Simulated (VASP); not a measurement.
# TiTl2Te3 in VASP: further runs, part 2 of 2

VASP 6.6.1. Earlier steps stand in the parts before.

### Step 3. Single point, PBE

This run uses another cell than the first one, of 32.17 Å³/atom.

The input, INCAR:

```
ALGO = Fast
EDIFF = 1E-7
ENCUT = 520
GGA = PE
ISIF = 2
ISMEAR = 0
LASPH = T
LCHARG = F
LREAL = F
LWAVE = F
NBANDS = 68
NELM = 80
PREC = Accurate
SIGMA = 0.2
```

The input, KPOINTS:

```
k-points
0
Gamma
  3 3 3
```

The input, POSCAR:

```
TiTl2Te3
1.0
    8.0507946439      0.0000000000      0.0000000000
   -4.0253973219      6.9721926822      0.0000000000
    0.0000000000      0.0000000000      6.8773798899
Ti Tl Te
2 4 6
Direct
    0.0000000000      0.0000000000      0.0000000000
    0.0000000000      0.0000000000      0.5000000000
    0.3333333333      0.6666666667      0.0000000000
    0.3333333333      0.6666666667      0.5000000000
    0.6666666667      0.3333333333      0.5000000000
    0.6666666667      0.3333333333      0.0000000000
    0.7229338921      0.7229338921      0.2500000000
    0.2770661079      0.2770661079      0.7500000000
    0.7229338921      0.0000000000      0.7500000000
    0.0000000000      0.2770661079      0.2500000000
    0.2770661079      0.0000000000      0.2500000000
    0.0000000000      0.7229338921      0.7500000000
```

Potentials or basis: VASP PAW PBE potentials, release 64 (Ti_sv, Tl_d, Te).

Command:

```
$ cat potpaw_PBE.64/Ti_sv/POTCAR potpaw_PBE.64/Tl_d/POTCAR potpaw_PBE.64/Te/POTCAR > POTCAR
$ mpirun -np 1 vasp_std > vasp.out
```

OUTCAR:

```text
EDIFF = 1E-7
   ENCUT = 520
   GGA = PE
   ISIF = 2
   ISMEAR = 0
   LASPH = T
   LREAL = F
   NELM = 80
   PREC = Accurate

 ion  position               nearest neighbor table
   1  0.000  0.000  0.000-  10 2.82  12 2.82   7 2.82   8 2.82  11 2.82   9 2.82
   2  0.000  0.000  0.500-  10 2.82  12 2.82   7 2.82   8 2.82  11 2.82   9 2.82
   3  0.333  0.667  0.000-  11 3.40  12 3.40  10 3.40   9 3.40   8 3.40   7 3.40   4 3.44   4 3.44

   4  0.333  0.667  0.500-  11 3.40  12 3.40  10 3.40   9 3.40   8 3.40   7 3.40   3 3.44   3 3.44
[... 5 lines left out ...]
   7  0.723  0.723  0.250-   1 2.82   2 2.82   5 3.40   6 3.40   3 3.40   4 3.40
   8  0.277  0.277  0.750-   1 2.82   2 2.82   3 3.40   4 3.40   5 3.40   6 3.40
   9  0.723  0.000  0.750-   1 2.82   2 2.82   5 3.40   6 3.40   3 3.40   4 3.40
  10  0.000  0.277  0.250-   1 2.82   2 2.82   5 3.40   6 3.40   3 3.40   4 3.40
  11  0.277  0.000  0.250-   1 2.82   2 2.82   3 3.40   4 3.40   5 3.40   6 3.40
  12  0.000  0.723  0.750-   1 2.82   2 2.82   3 3.40   4 3.40   5 3.40   6 3.40

  LATTYP: Found a hexagonal cell.
 ALAT       =     8.0507946439
 C/A-ratio  =     0.8542485797

  Lattice vectors:

 A1 = (   8.0507946439,   0.0000000000,   0.0000000000)
 A2 = (  -4.0253973219,   6.9721926822,   0.0000000000)
 A3 = (   0.0000000000,   0.0000000000,   6.8773798899)

Analysis of symmetry for initial positions (statically):
=====================================================================
 Subroutine PRICEL returns:
 Original cell was already a primitive cell.

 Routine SETGRP: Setting up the symmetry group for a
 hexagonal supercell.

 Subroutine GETGRP returns: Found 24 space group operations
 (whereof 12 operations were pure point group operations)
 out of a pool of 24 trial point group operations.

The static configuration has the point symmetry D_3d.
 The point group associated with its full space group is D_6h.

Analysis of symmetry for dynamics (positions and initial velocities):
[... 142 lines left out ...]
   LEPSILON=     F    determine dielectric tensor
   LRPA    =     F    only Hartree local field effects (RPA)
 non-spin polarized calculation
 RMM-DIIS sequential band-by-band and
 Gauss-broadening in eV      SIGMA  =   0.20
  energy-cutoff  :      520.00
  volume of cell :      386.04
 maximum number of plane-waves:     10416
 NGX is ok and might be reduce to    60

 number of electron     111.9999988 magnetization

 Free energy of the ion-electron system (eV)
  ---------------------------------------------------
  ext. energy  EPLUGINS =         0.00000000
  ---------------------------------------------------
  free energy    TOTEN  =       -49.19287680 eV

  energy without entropy =      -49.16392467  energy(sigma->0) =      -49.17840074

 E-fermi :   5.2739     XC(G=0):  -9.1521

 val. band max:        5.2110750440   @ k =   0.0000   0.0000   0.0000
 cond. band min:       5.4390075747   @ k =   0.3333   0.0000   0.0000
 fundamental gap:      0.2279325307
 Fermi energy:         5.2739043948

 k-point     1 :       0.0000    0.0000    0.0000
  band No.  band energies     occupation
      1     -52.4885      2.00000
      2     -52.4835      2.00000
      3     -28.7669      2.00000
      4     -28.7669      2.00000
      5     -28.7576      2.00000
      6     -28.7576      2.00000
[... 415 lines left out ...]
     67       7.3549      0.00000
     68       8.1313      0.00000

------------------------ aborting loop because EDIFF is reached ----------------------------------------

  FORCE on cell =-STRESS in cart. coord.  units (eV):
  Direction    XX          YY          ZZ          XY          YZ          ZX
  --------------------------------------------------------------------------------------
  -------------------------------------------------------------------------------------
  Total        0.4743548      0.4743548      0.7538037      0.0000000     -0.0000000      0.0000000
  in kB        1.9687147      1.9687147      3.1285112      0.0000000     -0.0000000      0.0000000
  external PRESSURE =       2.3553135 kB  Pullay stress =       0.0000000 kB

 VOLUME and BASIS-vectors are now :
 -----------------------------------------------------------------------------
  energy-cutoff  :      520.00
  volume of cell :      386.04
      direct lattice vectors                 reciprocal lattice vectors
     8.050794644  0.000000000  0.000000000     0.124211341  0.071713451  0.000000000
    -4.025397322  6.972192682  0.000000000     0.000000000  0.143426902  0.000000000
     0.000000000  0.000000000  6.877379890     0.000000000  0.000000000  0.145404211

 POSITION                                       TOTAL-FORCE (eV/Angst)
 -----------------------------------------------------------------------------------
      0.00000      0.00000      0.00000        -0.000000     -0.000000      0.000000
      0.00000      0.00000      3.43869        -0.000000     -0.000000      0.000000
     -0.00000      4.64813      0.00000        -0.000000     -0.000000      0.000000
     -0.00000      4.64813      3.43869        -0.000000     -0.000000      0.000000
      4.02540      2.32406      3.43869        -0.000000     -0.000000      0.000000
      4.02540      2.32406      0.00000        -0.000000     -0.000000      0.000000
      2.91010      5.04043      1.71934        -0.026746     -0.046326     -0.000000
      1.11530      1.93176      5.15803         0.026746      0.046326      0.000000
      5.82019      0.00000      5.15803        -0.053493     -0.000000      0.000000
     -1.11530      1.93176      1.71934        -0.026746      0.046326     -0.000000
      2.23060      0.00000      1.71934         0.053493     -0.000000     -0.000000
     -2.91010      5.04043      5.15803         0.026746     -0.046326      0.000000
 -----------------------------------------------------------------------------------
    total drift:                               -0.000000      0.000000      0.000000

  FREE ENERGIE OF THE ION-ELECTRON SYSTEM (eV)
  ---------------------------------------------------
  free  energy   TOTEN  =       -49.1928767987 eV

  energy  without entropy=      -49.1639246750  energy(sigma->0) =      -49.17840074
```

OSZICAR:

```text
N       E                     dE             d eps       ncg     rms          rms(c)
DAV:   1     0.858850608634E+03    0.85885E+03   -0.51038E+04   848   0.150E+03
DAV:   2     0.325511085820E+02   -0.82630E+03   -0.79729E+03   880   0.356E+02
DAV:   3    -0.486705304232E+02   -0.81222E+02   -0.78824E+02  1116   0.970E+01
DAV:   4    -0.546832988056E+02   -0.60128E+01   -0.59653E+01  1176   0.214E+01
[... 47 lines left out ...]
RMM:  52    -0.491928764781E+02   -0.13114E-06   -0.17186E-06   616   0.289E-03    0.112E-03
RMM:  53    -0.491928765786E+02   -0.10053E-06   -0.14370E-06   660   0.288E-03    0.127E-03
RMM:  54    -0.491928766594E+02   -0.80741E-07   -0.11841E-06   637   0.287E-03    0.163E-03
RMM:  55    -0.491928767371E+02   -0.77744E-07   -0.10183E-06   633   0.284E-03    0.151E-03
RMM:  56    -0.491928767987E+02   -0.61538E-07   -0.95462E-07   732   0.293E-03
   1 F= -.49192877E+02 E0= -.49178401E+02  d E =-.289521E-01
```

stdout:

```text
POSCAR found type information on POSCAR TiTlTe
[... 32 lines left out ...]
 num prob  num prob  num prob  num prob  num prob  num prob  num prob  num prob  num prob  num prob  num prob  num prob  num prob  num prob  num prob  num prob  num prob  num prob  num prob  num prob  num prob  num prob  num prob  num prob  num prob  num prob  num prob  num prob  num prob  num prob  num prob  num prob  num prob  num prob  num prob  num prob  num prob  num prob  num prob  num prob  num prob  num prob  num prob  num prob  num prob  num prob  num prob  num prob  num prob  num prob  num prob  num prob  num prob  num prob  num prob  num prob  num prob WARNING in EDDRMM: call to ZHEGV failed, returncode =   6  3     46
 num prob  num prob  num prob  num prob  num prob  num prob  num prob  num prob  num prob  num prob  num prob  num prob  num prob  num prob  num prob  num prob  num prob  num prob  num prob  num prob  num
```

It took 28 min on 1 thread of Oxide Virtual Turin-like, shared host; peak memory 0.51 GiB.

Results:

* Free energy: -49.1929 eV
* Pressure: 0.2 GPa
* Largest force: 0.053 eV/Å
* Band gap on the k mesh: zero (bands 56 and 57 overlap by 0.67 eV)

Forces on the atoms (eV/Å):
```
Ti   0.000  0.000  0.000
Ti   0.000  0.000  0.000
Tl   0.000  0.000  0.000
Tl   0.000  0.000  0.000
Tl   0.000  0.000  0.000
Tl   0.000  0.000  0.000
Te  -0.027 -0.046  0.000
Te   0.027  0.046  0.000
Te  -0.053  0.000  0.000
Te  -0.027  0.046  0.000
Te   0.053  0.000  0.000
Te   0.027 -0.046  0.000
```

Levels at points of the mesh, in eV from the Fermi level:
| k point | band 52 | band 53 | band 54 | band 55 | band 56 | band 57 | band 58 | band 59 | band 60 | band 61 |
| --- | --- | --- | --- | --- | --- | --- | --- | --- | --- | --- |
| (0.00, 0.00, 0.00) | -1.79 | -1.08 | -1.08 | -0.26 | -0.06 | 0.48 | 0.48 | 0.52 | 0.59 | 0.59 |

Caveat: spin-orbit coupling is left out, which moves the levels of the heavy elements.

### Step 4. Single point, PBE

This run uses another cell than the first one, of 32.63 Å³/atom.

The input, INCAR:

```
PREC = Accurate
ENCUT = 520
EDIFF = 1E-6
ISMEAR = 0
SIGMA = 0.2
LREAL = F
LASPH = T
NELM = 80
ALGO = Fast
ISIF = 2
LWAVE = F
LCHARG = T
GGA = PE
LELF = T
LVHAR = T
NBANDS = 68
```

The input, KPOINTS:

```
Automatic mesh
0
Gamma
  4 3 3
```

The input, POSCAR:

```
TiTl2Te3
1.0
    0.0000000000      0.0000000000      6.8321729922
    8.1347239346      0.0000000000      0.0000000000
   -4.0673619673      7.0448775802      0.0000000000
Ti Tl Te
2 4 6
Direct
    0.0000000000      0.0000000000      1.0000000000
    0.5000000000      0.0000000000      1.0000000000
    0.0000000000      0.3333333333      0.6666666667
    0.5000000000      0.3333333333      0.6666666667
    0.5000000000      0.6666666667      0.3333333333
    0.0000000000      0.6666666667      0.3333333333
    0.2500000000      0.7245532241      0.7245532241
    0.7500000000      0.2754467759      0.2754467759
    0.7500000000      0.7245532241      1.0000000000
    0.2500000000      0.0000000000      0.2754467759
    0.2500000000      0.2754467759      1.0000000000
    0.7500000000      1.0000000000      0.7245532241
```

Command:

```
$ cat potpaw_PBE.64/Ti_sv/POTCAR potpaw_PBE.64/Tl_d/POTCAR potpaw_PBE.64/Te/POTCAR > POTCAR
$ mpirun -np 1 vasp_std > vasp.out
```

Wall time 36 min (1 thread of Oxide Virtual Turin-like, shared host); peak memory 0.6 GiB.

The run converged. Its results:

```yaml
Free_energy: -49.2063 eV
Pressure: -0.1 GPa
Largest_force: 0.031 eV/Å
Band_gap_on_the_k_mesh: zero (bands 56 and 57 overlap by 0.65 eV)
```

Forces in eV/Å, atoms in the order of the input:
```
Ti   0.000  0.000  0.000
Ti   0.000  0.000  0.000
Tl   0.000  0.000  0.000
Tl   0.000  0.000  0.000
Tl   0.000  0.000  0.000
Tl   0.000  0.000  0.000
Te  -0.016 -0.027  0.000
Te   0.016  0.027  0.000
Te  -0.031  0.000  0.000
Te  -0.016  0.027  0.000
Te   0.031  0.000  0.000
Te   0.016 -0.027  0.000
```

Stress tensor (GPa, compression positive):
```
-0.16  0.00  0.00
 0.00 -0.16  0.00
 0.00  0.00  0.06
```

Levels at points of the mesh, in eV from the Fermi level:
```
           k point  band 53  band 54  band 55  band 56  band 57  band 58  band 59  band 60
(0.00, 0.00, 0.00)    -1.14    -1.14    -0.22    -0.11     0.36     0.49     0.49     0.53
(0.50, 0.00, 0.00)    -0.80    -0.80     0.01     0.01     0.52     0.52     0.52     0.52
```

Caveat: spin-orbit coupling is left out, which moves the levels of the heavy elements.

### Step 5. The runs side by side

| cell | k mesh | gap on the mesh (eV) | pressure (GPa) | largest force (eV/Å) |
| --- | --- | --- | --- | --- |
| a = 6.843, b = 8.109, c = 8.089 Å, angles 120.1, 90.0, 90.0°, 12 atoms, atomic positions A | 4 × 3 × 3 | none | 0.1 | 0.02 |
| a = 8.051, b = 8.051, c = 6.877 Å, angles 90.0, 90.0, 120.0°, 12 atoms, atomic positions B | 3 × 3 × 3 | none | 0.2 | 0.05 |
| a = 6.832, b = 8.135, c = 8.135 Å, angles 120.0, 90.0, 90.0°, 12 atoms, atomic positions C | 4 × 3 × 3 | none | -0.1 | 0.03 |

Alike in all rows: task single point; level PBE; potentials or basis VASP PAW PBE potentials, release 64 (Ti_sv, Tl_d, Te); no spin polarisation; cutoff (eV) 520; smearing gaussian 0.2 eV.

Caveats: spin-orbit coupling is left out, which moves the levels of the heavy elements.

Total energies depend on the potentials used, so only differences within one code and one set of settings carry meaning.

The gap in the log of VASP goes by the Fermi energy; the results here count the filled bands.